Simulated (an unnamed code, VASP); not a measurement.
## Be16CO in VASP and in the unnamed code

INCAR

```
PREC = Accurate ; ENCUT = 1000
EDIFF = 1E-6 ; ISMEAR = 0
SIGMA = 0.1 ; LREAL = Auto
LASPH = T ; NELM = 120
ALGO = Normal ; ISIF = 2
LWAVE = F ; LCHARG = F
LDIPOL = T ; IDIPOL = 3
DIPOL = 0.5 0.5 0.313 ; GGA = PE
NBANDS = 36 ; GGA_COMPAT = F
NELMDL = -8
```

The input KPOINTS:

```
Automatic mesh
0
Gamma
  6 6 1
```

File POSCAR:

```
Be16CO
1.0
    4.5254381410      0.0000000000      0.0000000000
   -2.2627190705      3.9191443934      0.0000000000
    0.0000000000      0.0000000000     23.4761687145
Be C O
16 1 1
Direct
    0.3333333333      0.1666666667      0.1703855535
    0.3333333333      0.6666666667      0.1703855535
    0.8333333333      0.1666666667      0.1703855535
    0.8333333333      0.6666666667      0.1703855535
    0.1666666667      0.3333333333      0.2463521558
    0.1666666667      0.8333333333      0.2463521558
    0.6666666667      0.3333333333      0.2463521558
    0.6666666667      0.8333333333      0.2463521558
    0.3333333333      0.1666666667      0.3241941575
    0.3333333333      0.6666666667      0.3241941575
    0.8333333333      0.1666666667      0.3241941575
    0.8333333333      0.6666666667      0.3241941575
    0.1666666667      0.3333333333      0.4036505628
    0.1666666667      0.8333333333      0.4036505628
    0.6666666667      0.3333333333      0.4036505628
    0.6666666667      0.8333333333      0.4036505628
    0.1666666667      0.3333333333      0.5088636421
    0.2713124495      0.2286875505      0.5438030684
```

Input for the unnamed code:

```yaml
crystal:
  lattice:
    - [4.525438141, 0.0, 0.0]
    - [-2.2627190705, 3.9191443934, 0.0]
    - [0.0, 0.0, 23.4761687145]
  atoms:
    - { symbol: Be, position: [0.3333333333, 0.1666666667, 0.1703855535] }
    - { symbol: Be, position: [0.3333333333, 0.6666666667, 0.1703855535] }
    - { symbol: Be, position: [0.8333333333, 0.1666666667, 0.1703855535] }
    - { symbol: Be, position: [0.8333333333, 0.6666666667, 0.1703855535] }
    - { symbol: Be, position: [0.1666666667, 0.3333333333, 0.2463521558] }
    - { symbol: Be, position: [0.1666666667, 0.8333333333, 0.2463521558] }
    - { symbol: Be, position: [0.6666666667, 0.3333333333, 0.2463521558] }
    - { symbol: Be, position: [0.6666666667, 0.8333333333, 0.2463521558] }
    - { symbol: Be, position: [0.3333333333, 0.1666666667, 0.3241941575] }
    - { symbol: Be, position: [0.3333333333, 0.6666666667, 0.3241941575] }
    - { symbol: Be, position: [0.8333333333, 0.1666666667, 0.3241941575] }
    - { symbol: Be, position: [0.8333333333, 0.6666666667, 0.3241941575] }
    - { symbol: Be, position: [0.1666666667, 0.3333333333, 0.4036505628] }
    - { symbol: Be, position: [0.1666666667, 0.8333333333, 0.4036505628] }
    - { symbol: Be, position: [0.6666666667, 0.3333333333, 0.4036505628] }
    - { symbol: Be, position: [0.6666666667, 0.8333333333, 0.4036505628] }
    - { symbol: C, position: [0.1666666667, 0.3333333333, 0.5088636421] }
    - { symbol: O, position: [0.2713124495, 0.2286875505, 0.5438030684] }
basis:
  ecutwfc: 420
kpoints:
  mp_grid: { grid: [6, 6, 1] }
hamiltonian:
  xc: pbe
scf:
  occupations: { method: gaussian, width: 0.1 }
output:
  forces: true
  eigenvalues: true
efield:
  axis: 3
  dipole_correction: true
  ramp_width: 0.04
```

Alike in both runs: task single point; functional PBE; k mesh 6 × 6 × 1; occupations gaussian, width 0.1 eV; no spin polarisation.

|  | VASP | unnamed code |
| --- | --- | --- |
| version | VASP 6.6.1 | unnamed code |
| potentials or method | VASP PAW PBE potentials, release 64 (Be, C_h, O_h) | scalar-relativistic, plane waves, PAW |
| plane-wave cutoff (eV) | 1000 | 420 |
| valence electrons in the cell | 42 | 42 |

The unnamed code gave:

| Property | Result |
| --- | --- |
| gap on the k mesh at the Fermi level (eV) | none |
| rms of the force components (eV/Å) | 0.400 |

**Question.** Estimate VASP's values.

**Answer.** gap on the k mesh at the Fermi level (eV): none; rms of the force components (eV/Å): 0.397.

Atom by atom the forces differ by 0.008 eV/Å (rms over components). A gap of «none» marks a metal or a gap that the smearing closes.

Time and hardware:

|  | VASP | unnamed code |
| --- | --- | --- |
| wall time | not given | 4 s |
| run on | 1 core | 4 threads |
| processor | Intel Xeon Platinum 8375C (Ice Lake) | AMD EPYC 7R13 (Zen 3) |
| launch command | `mpirun -np 1 vasp_std > vasp.out` | `dft run input.yaml --threads 4 --pin off --max-ram 12288MiB --backend cpu --events-out ev --progress --plain --runs-dir out` |

Each run was timed once on a shared host, so it is rough. A run may also have computed things that aren't shown. The unnamed code was a development build.
